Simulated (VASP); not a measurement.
# Al12Cl in VASP: single point with PBE+D3(BJ)

Aim: the single point of Al12Cl with PBE+D3(BJ).

All numbers are computed with VASP 6.6.1; they aren't measurements. Logs are shortened: lines on timing, memory, paths and dates and some standing lists are left out, and cuts for length are marked.

### 1 The cell of the first run

The cell holds a slab with vacuum, 13 atoms: a = 5.631 Å, b = 5.631 Å, c = 21.250 Å, α = 90.00°, β = 90.00°, γ = 90.00°.

### 2 Single point, PBE+D3(BJ)

Contents of INCAR:

```
SYSTEM = Al12Cl
ALGO = Fast
DIPOL = 0.5 0.5 0.305
EDIFF = 1E-6
ENCUT = 520
GGA = PE
IDIPOL = 3
ISIF = 2
ISMEAR = 0
IVDW = 12
LASPH = .True.
LCHARG = .False.
LDIPOL = .True.
LREAL = .False.
LWAVE = .False.
NBANDS = 34
NELM = 80
PREC = Accurate
SIGMA = 0.1
```

Contents of KPOINTS:

```
k-points
0
Gamma
  5 5 1
  0 0 0
```

Contents of POSCAR:

```
Al12Cl
1.0
    5.6314608543      0.0000000000      0.0000000000
    0.0000000000      5.6314608543      0.0000000000
    0.0000000000      0.0000000000     21.2495691137
Al Cl
12 1
Direct
    0.2500000000      0.2500000000      0.1882391110
    0.2500000000      0.7500000000      0.1882391110
    0.7500000000      0.2500000000      0.1882391110
    0.7500000000      0.7500000000      0.1882391110
    0.0000000000      0.0000000000      0.2857534285
    0.0000000000      0.5000000000      0.2857534285
    0.5000000000      0.0000000000      0.2857534285
    0.5000000000      0.5000000000      0.2857534285
    0.2500000000      0.2500000000      0.3835169113
    0.2500000000      0.7500000000      0.3835169113
    0.7500000000      0.2500000000      0.3835169113
    0.7500000000      0.7500000000      0.3835169113
    0.3333333333      0.5000000000      0.5294022224
```

Potentials or basis: VASP PAW PBE potentials, release 64 (Al, Cl).

Command:

```console
cat potpaw_PBE.64/Al/POTCAR potpaw_PBE.64/Cl/POTCAR > POTCAR
mpirun -np 1 vasp_std > vasp.out
```

OUTCAR:

```text
SYSTEM = Al12Cl
   EDIFF = 1E-6
   ENCUT = 520
   GGA = PE
   ISIF = 2
   ISMEAR = 0
   IVDW = 12
   LASPH = .True.
   LREAL = .False.
   NELM = 80
   PREC = Accurate
 IVDW          = 12

 ion  position               nearest neighbor table
   1  0.250  0.250  0.188-   2 2.82   3 2.82   2 2.82   3 2.82   7 2.87   8 2.87   5 2.87   6 2.87

   2  0.250  0.750  0.188-   1 2.82   4 2.82   1 2.82   4 2.82   7 2.87   8 2.87   5 2.87   6 2.87

   3  0.750  0.250  0.188-   1 2.82   4 2.82   4 2.82   1 2.82   7 2.87   8 2.87   5 2.87   6 2.87
[... 15 lines left out ...]
  11  0.750  0.250  0.384-   9 2.82  12 2.82  12 2.82   9 2.82   5 2.88   6 2.88   7 2.88   8 2.88

  12  0.750  0.750  0.384-  10 2.82  11 2.82  11 2.82  10 2.82   5 2.88   6 2.88   7 2.88   8 2.88

  13  0.333  0.500  0.529-

  LATTYP: Found a simple tetragonal cell.
 ALAT       =     5.6314608543
 C/A-ratio  =     3.7733671002

  Lattice vectors:

 A1 = (   5.6314608543,   0.0000000000,   0.0000000000)
 A2 = (   0.0000000000,   5.6314608543,   0.0000000000)
 A3 = (   0.0000000000,   0.0000000000,  21.2495691137)

Analysis of symmetry for initial positions (statically):
=====================================================================
 Subroutine PRICEL returns:
 Original cell was already a primitive cell.

 Routine SETGRP: Setting up the symmetry group for a
 simple tetragonal supercell.

 Subroutine GETGRP returns: Found  2 space group operations
 (whereof  2 operations were pure point group operations)
 out of a pool of 16 trial point group operations.

The static configuration has the point symmetry C_1h.

Analysis of symmetry for dynamics (positions and initial velocities):
=====================================================================
 Subroutine PRICEL returns:
 Original cell was already a primitive cell.

 Routine SETGRP: Setting up the symmetry group for a
 simple tetragonal supercell.

 Subroutine GETGRP returns: Found  2 space group operations
 (whereof  2 operations were pure point group operations)
 out of a pool of 16 trial point group operations.

The dynamic configuration has the point symmetry C_1h.

 Subroutine INISYM returns: Found  2 space group operations
 (whereof  2 operations are pure point group operations),
 and found     1 'primitive' translations

----------------------------------------------------------------------------------------

                                     Primitive cell

  volume of cell :     673.8951

  direct lattice vectors                    reciprocal lattice vectors
     5.631460854  0.000000000  0.000000000     0.177573817  0.000000000  0.000000000
     0.000000000  5.631460854  0.000000000     0.000000000  0.177573817  0.000000000
     0.000000000  0.000000000 21.249569114     0.000000000  0.000000000  0.047059778

  length of vectors
     5.631460854  5.631460854 21.249569114     0.177573817  0.177573817  0.047059778

  position of ions in fractional coordinates (direct lattice)
     0.250000000  0.250000000  0.188239111
     0.250000000  0.750000000  0.188239111
     0.750000000  0.250000000  0.188239111
     0.750000000  0.750000000  0.188239111
     0.000000000  0.000000000  0.285753429
     0.000000000  0.500000000  0.285753429
     0.500000000  0.000000000  0.285753429
     0.500000000  0.500000000  0.285753429
     0.250000000  0.250000000  0.383516911
     0.250000000  0.750000000  0.383516911
     0.750000000  0.250000000  0.383516911
     0.750000000  0.750000000  0.383516911
     0.333333333  0.500000000  0.529402222

  ion indices of the primitive-cell ions
   primitive index   ion index
                 1           1
                 2           2
                 3           3
                 4           4
                 5           5
                 6           6
                 7           7
                 8           8
                 9           9
                10          10
                11          11
                12          12
                13          13

----------------------------------------------------------------------------------------

 KPOINTS: k-points

Automatic generation of k-mesh.
 Grid dimensions read from file:
 generate k-points for:    5    5    1

 Generating k-lattice:

  Cartesian coordinates                     Fractional coordinates (reciprocal lattice)
     0.035514763  0.000000000  0.000000000     0.200000000  0.000000000  0.000000000
     0.000000000  0.035514763  0.000000000     0.000000000  0.200000000  0.000000000
     0.000000000  0.000000000  0.047059778     0.000000000  0.000000000  1.000000000

  Length of vectors
     0.035514763  0.035514763  0.047059778

  Shift w.r.t. Gamma in fractional coordinates (k-lattice)
     0.000000000  0.000000000  0.000000000

 Subroutine IBZKPT returns following result:
 ===========================================

 Found      9 irreducible k-points:

 Following reciprocal coordinates:
            Coordinates               Weight
  0.000000  0.000000  0.000000      1.000000
  0.200000  0.000000  0.000000      2.000000
  0.000000  0.200000  0.000000      2.000000
  0.400000  0.000000  0.000000      2.000000
  0.000000  0.400000  0.000000      2.000000
  0.200000  0.200000  0.000000      4.000000
  0.400000  0.200000  0.000000      4.000000
 -0.200000  0.400000  0.000000      4.000000
  0.400000  0.400000  0.000000      4.000000
   k-points           NKPTS =      9   k-points in BZ     NKDIM =      9   number of bands    NBANDS=     34
   number of dos      NEDOS =    301   number of ions     NIONS =     13
   total plane-waves  NPLWV = 282240
   dimension x,y,z NGX =    42 NGY =   42 NGZ =  160
   dimension x,y,z NGXF=    84 NGYF=   84 NGZF=  320
   ions per type =              12   1
   NGX,Y,Z   is equivalent  to a cutoff of  12.40, 12.40, 12.52 a.u.
   NGXF,Y,Z  is equivalent  to a cutoff of  24.80, 24.80, 25.04 a.u.
 SYSTEM =  Al12Cl
   PREC   = accura    normal or accurate (medium, high low for compatibility)
   ISTART =      0    job   : 0-new  1-cont  2-samecut
   ICHARG =      2    charge: 1-file 2-atom 10-const
   ISPIN  =      1    spin polarized calculation?
   LNONCOLLINEAR =      F non collinear calculations
   LSORBIT =      F    spin-orbit coupling
   LASPH  =      T    aspherical Exc in radial PAW
   ENCUT  =  520.0 eV  38.22 Ry    6.18 a.u.  10.47 10.47 39.51*2*pi/ulx,y,z
   NELM   =     80;   NELMIN=  2; NELMDL= -5     # of ELM steps
   EDIFF  = 0.1E-05   stopping-criterion for ELM
   LREAL  =      F    real-space projection
   EDIFFG = 0.1E-04   stopping-criterion for IOM
   NSW    =      0    number of steps for IOM
   IBRION =     -1    ionic relax: 0-MD 1-quasi-New 2-CG
   NFREE  =      0    steps in history (QN), initial steepest desc. (CG)
   ISIF   =      2    stress and relaxation
   ISYM   =      2    0-nonsym 1-usesym 2-fastsym
   POTIM  = 0.5000    time-step for ionic-motion
   TEBEG  =    0.0;   TEEND  =   0.0 temperature during run
   PSTRESS=    0.0 pullay stress
   NELECT =      43.0000    total number of electrons
   NUPDOWN=      -1.0000    fix difference up-down
   EMIN   =  10.00;   EMAX   =-10.00  energy-range for DOS
   EFERMI =   0.00;   METHOD = LEGACY
   ISMEAR =     0;   SIGMA  =   0.10  broadening in eV -4-tet -1-fermi 0-gaus
   EFERMI_NEDOS =   21; number of points for ismear=-14 and -15
   IALGO  =     68    algorithm
   IMIX   =      4    mixing-type and parameters
     AMIX     =   0.40;   BMIX     =  1.00
     AMIX_MAG =   1.60;   BMIX_MAG =  1.00
  volume/ion in A,a.u.               =      51.84       349.82
  Fermi-wavevector in a.u.,A,eV,Ry     =   0.654184  1.236229  5.822713  0.427957
  Thomas-Fermi vector in A             =   1.724662
   LORBIT       =      0    0 simple, 1 ext, 2 COOP (PROOUT), +10 PAW based schemes
   GGA     = PE    functional components
   LHFCALC =     F    Hartree Fock is set to
   AEXX    =    0.0000 exact exchange contribution
   IVDW    =    12    specifies the selected vdW correction
   LEPSILON=     F    determine dielectric tensor
   LRPA    =     F    only Hartree local field effects (RPA)
 non-spin polarized calculation
 RMM-DIIS sequential band-by-band and
 Gauss-broadening in eV      SIGMA  =   0.10
  energy-cutoff  :      520.00
  volume of cell :      673.90
 maximum number of plane-waves:     18227
 NGX is ok and might be reduce to    42

 number of electron      43.0000001 magnetization

 dipolmoment           0.000000      0.000000      0.551369 electrons x Angstroem

 Free energy of the ion-electron system (eV)
  ---------------------------------------------------
  ext. energy  EPLUGINS =         0.00000000
  ---------------------------------------------------
  free energy    TOTEN  =       -43.39693769 eV

  energy without entropy =      -43.37268872  energy(sigma->0) =      -43.38481320

 E-fermi :  -1.4387     XC(G=0):  -4.3345

 val. band max:       -1.4813372418   @ k =   0.0000   0.4000   0.0000
 cond. band min:      -1.4355110737   @ k =   0.0000   0.0000   0.0000
 fundamental gap:      0.0458261681
 Fermi energy:        -1.4387216153

 k-point     1 :       0.0000    0.0000    0.0000
  band No.  band energies     occupation
      1     -13.9626      2.00000
      2     -11.7667      2.00000
      3      -9.6174      2.00000
      4      -7.2553      2.00000
      5      -7.2552      2.00000
      6      -7.1338      2.00000
[... 313 lines left out ...]
     32       1.6413      0.00000
     33       1.7268      0.00000
 [bands above 33 left out]

------------------------ aborting loop because EDIFF is reached ----------------------------------------

 vacuum level on the upper side and lower side of the slab       (xc-potential included)         1.365        -1.691

 Edisp (eV)   -2.72593

 E8    (eV) :    -1.2659

  FORCE on cell =-STRESS in cart. coord.  units (eV):
  Direction    XX          YY          ZZ          XY          YZ          ZX
  --------------------------------------------------------------------------------------
  -------------------------------------------------------------------------------------
  Total      -6.47971    -6.74557    -6.21691     0.00000     0.00000    -0.27846
  in kB     -15.40543   -16.03752   -14.78064     0.00000     0.00000    -0.66204
  external pressure =      -15.41 kB  Pullay stress =        0.00 kB

 VOLUME and BASIS-vectors are now :
 -----------------------------------------------------------------------------
  energy-cutoff  :      520.00
  volume of cell :      673.90
      direct lattice vectors                 reciprocal lattice vectors
     5.631460854  0.000000000  0.000000000     0.177573817  0.000000000  0.000000000
     0.000000000  5.631460854  0.000000000     0.000000000  0.177573817  0.000000000
     0.000000000  0.000000000 21.249569114     0.000000000  0.000000000  0.047059778

 POSITION                                       TOTAL-FORCE (eV/Angst)
 -----------------------------------------------------------------------------------
      1.40787      1.40787      4.00000        -0.007068      0.025609      0.091823
      1.40787      4.22360      4.00000        -0.007068     -0.025609      0.091823
      4.22360      1.40787      4.00000         0.004172     -0.042791      0.005829
      4.22360      4.22360      4.00000         0.004172      0.042791      0.005829
      0.00000      0.00000      6.07214        -0.046370      0.000000     -0.034444
      0.00000      2.81573      6.07214         0.013712      0.000000      0.036792
      2.81573      0.00000      6.07214         0.045540      0.000000     -0.007171
      2.81573      2.81573      6.07214        -0.003519      0.000000      0.081525
      1.40787      1.40787      8.14957         0.014092      0.049821      0.576445
      1.40787      4.22360      8.14957         0.014092     -0.049821      0.576445
      4.22360      1.40787      8.14957         0.029735     -0.058563      0.134109
      4.22360      4.22360      8.14957         0.029735      0.058563      0.134109
      1.87715      2.81573     11.24957        -0.091227      0.000000     -1.693113
 -----------------------------------------------------------------------------------
    total drift:                                0.000027     -0.000000     -0.000151

  FREE ENERGIE OF THE ION-ELECTRON SYSTEM (eV)
  ---------------------------------------------------
  free  energy   TOTEN  =       -46.1228710642 eV

  energy  without entropy=      -46.0986220945  energy(sigma->0) =      -46.11074658

 vacuum level on the upper side and lower side of the slab         5.951         2.812
```

Wall time 9.3 min (1 thread of Oxide Virtual Turin-like, shared host); peak memory 0.62 GiB.

What came out:

```
Free energy                : -46.1229 eV
Largest force              : 1.696 eV/Å
Band gap on the k mesh     : zero (an odd number of electrons rules out a gap without spin polarisation)
Dispersion energy per atom : -0.210 eV
```

Forces on the atoms (eV/Å):
```
Al  -0.007  0.026  0.092
Al  -0.007 -0.026  0.092
Al   0.004 -0.043  0.006
Al   0.004  0.043  0.006
Al  -0.046  0.000 -0.034
Al   0.014  0.000  0.037
Al   0.046  0.000 -0.007
Al  -0.004  0.000  0.082
Al   0.014  0.050  0.576
Al   0.014 -0.050  0.576
Al   0.030 -0.059  0.134
Al   0.030  0.059  0.134
Cl  -0.091  0.000 -1.693
```

Levels at points of the mesh, in eV from the Fermi level:
```csv
k point,band 20,band 21,band 22,band 23,band 24,band 25
"(0.00, 0.00, 0.00)",-0.45,-0.39,-0.28,0.00,0.02,0.05
```

The gap in the log of VASP goes by the Fermi energy; the results here count the filled bands.